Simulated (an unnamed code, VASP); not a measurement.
**Two plane-wave programs on In2O3**

```
In O
1.0
     3.39957    0.00000    0.00000
    -1.69978    2.94411    0.00000
     0.00000    0.00000    6.30001
In O
2 3
Direct
  0.33333 0.66667 0.23155
  0.66667 0.33333 0.76845
  0.00000 0.00000 0.00000
  0.33333 0.66667 0.65778
  0.66667 0.33333 0.34222
```

Alike in both runs: task single point; functional PBE; k mesh 9 × 9 × 4; no spin polarisation.

|  | VASP | unnamed code |
| --- | --- | --- |
| version | VASP 6.6.1 | unnamed code |
| potentials or method | VASP PAW PBE potentials, release 64 (In_d, O) | plane waves, PAW |
| plane-wave cutoff (eV) | 520 | 420 |
| occupations | gaussian, width 0.01 eV | fixed |
| valence electrons in the cell | 44 | 44 |

```tsv
	VASP	unnamed code	unnamed code less VASP
gap on the k mesh at the Fermi level (eV)	0.74	0.76	+0.017
pressure (GPa)	5.5	5.0	-0.50
traceless stress, the component that is largest in VASP (GPa)	-1.89	-1.54	+0.352
rms of the force components (eV/Å)	0.082	0.075	-0.0078
```

Atom by atom the forces differ by 0.008 eV/Å (rms over components).

Cost of the runs:

|  | VASP | unnamed code |
| --- | --- | --- |
| wall time | not given | 2.4 s |
| run on | 1 core | 2 threads |
| processor | Intel Xeon Platinum 8488C (Sapphire Rapids) | Arm Neoverse V1 |
| launch command | `mpirun -np 1 vasp_std > vasp.out` | `dft run input.yaml --threads 2 --pin off --max-ram 3686MiB --backend cpu --events-out ev --progress --plain --runs-dir out` |

Each time is that of a single run on a shared host, so it is rough. A time includes anything else that the run computed. The unnamed code was a development build. These times show the scale of the cost.
